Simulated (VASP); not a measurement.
Set up this calculation in VASP 6.6.1, as the native input.

```
Task                   : single point
Functional             : PBE
Potentials or basis    : VASP PAW PBE potentials, release 64 (Cs_sv, Cd)
Cutoff                 : 500 eV
k mesh                 : 4 × 4 × 4
Occupations            : gaussian, width 0.2 eV
Spin                   : no spin polarisation
Dipole correction      : no
Further INCAR settings : ALGO = Normal; EDIFF = 1e-06; NBANDS = 24
```

The structure of CsCd2 lies in POSCAR:

```
CsCd2
1.0
    3.2894215564      1.8991484230      3.6064367566
   -3.2894215564      1.8991484230      3.6064367566
    0.0000000000     -3.7982968403      3.6064367595
Cs Cd
1 2
Direct
    0.5000000000      0.5000000000      0.5000000000
    0.8635966276      0.8635966276      0.8635966276
    0.1364033724      0.1364033724      0.1364033724
```

The cell was generated, and may not be a known phase.

These files were run (other wordings do the same):

INCAR

```
PREC = Accurate
ENCUT = 500
EDIFF = 1E-6
ISMEAR = 0
SIGMA = 0.2
LREAL = F
LASPH = T
NELM = 120
ALGO = Normal
ISIF = 2
LWAVE = F
LCHARG = F
GGA = PE
NBANDS = 24
GGA_COMPAT = F
```

KPOINTS

```
regular mesh
0
Gamma
  4 4 4
```

Potentials or basis: VASP PAW PBE potentials, release 64 (Cs_sv, Cd).

Launch:

```bash
$ cat potpaw_PBE.64/Cs_sv/POTCAR potpaw_PBE.64/Cd/POTCAR > POTCAR
$ mpirun -np 1 vasp_std > vasp.out
```

Results of the run:

```json
{"Pressure": "0.3 GPa", "Largest force": "0.010 eV/Å", "Band gap on the k mesh": "zero (an odd number of electrons rules out a gap without spin polarisation)"}
```

Caveat: spin-orbit coupling is left out, which moves the levels of the heavy elements.

It took 29 s on 1 thread of Intel Xeon 8481C (shared host), peak memory 0.25 GiB.
